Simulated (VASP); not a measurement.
WC:

```
W C
1.0
     2.90050    0.00000    0.00000
    -1.45025    2.51191    0.00000
     0.00000    0.00000    2.82900
W C
1 1
Direct
  0.00000 0.00000 0.00000
  0.68589 0.34741 0.50000
```

Base run:

```yaml
Program: VASP 6.6.1
Functional: PBE
Dispersion: D4
Potentials_or_basis: VASP PAW PBE potentials, release 64 (W_sv, C_h)
Cutoff: 1000 eV
k_mesh: 13 × 13 × 12
Occupations: fermi-dirac, width 0.05 eV
Spin: no spin polarisation
```

Its results: band gap on the k mesh zero (bands 9 and 10 overlap by 1.30 eV); pressure 2.9 GPa; largest force 0.785 eV/Å.

**Question.** The run is repeated on the same cell with these changes: dispersion from D4 to none. What comes out?

**Answer.** Band gap on the k mesh zero (bands 9 and 10 overlap by 1.30 eV); pressure 10.0 GPa; largest force 0.786 eV/Å.

Dispersion adds attraction, which lowers the pressure at fixed volume and, as a term added to the energy, leaves the levels alone.

Caveats: spin-orbit coupling is left out, which moves the levels of the heavy elements; the cell stands under pressure (at least some runs).

Timing: of two timed runs behind this (inputs of 2 atoms), the shorter needed 5.4 min of wall time and the longer 6.6 min, on one MPI rank of Intel Xeon Platinum 8259CL (Skylake/Cascade Lake) or Intel Xeon Platinum 8488C (Sapphire Rapids). Launch command: `mpirun -np 1 vasp_std > vasp.out`. The hosts were shared with other jobs, which can slow a run.
